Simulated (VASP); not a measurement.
A run of VASP 6.6.1 is set up as follows.

File INCAR:

```
SYSTEM = Si2C
PREC = Accurate ; ENCUT = 520
EDIFF = 1E-6 ; ISMEAR = 0
SIGMA = 0.1 ; LREAL = .False.
LASPH = .True. ; NELM = 150
ALGO = Normal ; ISIF = 2
LWAVE = .False. ; LCHARG = .False.
ISPIN = 2 ; MAGMOM = 0 0 1
LORBIT = 11 ; GGA = PE
NBANDS = 17
```

KPOINTS

```
Automatic mesh
0
Gamma
  6 6 6
  0 0 0
```

POSCAR

```
Si2C
1.0
    0.0000000000      2.0057989994      4.3926718630
    1.8207820814      0.0000000000      4.3926718630
    1.8207820814      2.0057989994      0.0000000000
Si C
2 1
Direct
    0.1347404060      0.1347404060      0.8652595940
    0.8652595940      0.8652595940      0.1347404060
    0.5000000000      0.5000000000      0.5000000000
```

Potentials or basis: VASP PAW PBE potentials, release 64 (Si, C).

Launch:

```sh
$ cat potpaw_PBE.64/Si/POTCAR potpaw_PBE.64/C/POTCAR > POTCAR
$ mpirun -np 1 vasp_std > vasp.out
```

(1) Estimate the net moment.

(2) What does it give for the pressure?

(3) Estimate the largest force.

(4) Estimate the band gap on the k mesh.

Results:

(1) 0.00 μB per cell.

(2) 0.5 GPa.

(3) 0.050 eV/Å.

(4) zero (filled and empty bands overlap).

Caveat: the k points lie up to 0.41 Å⁻¹ apart, too coarse for converged energies and pressures of a metal.

The PBE single point behind this (3 atoms in its input) took 31 s of wall time on one MPI rank of AMD EPYC 9R45 (Zen 5). The host was shared, so the time is rough.
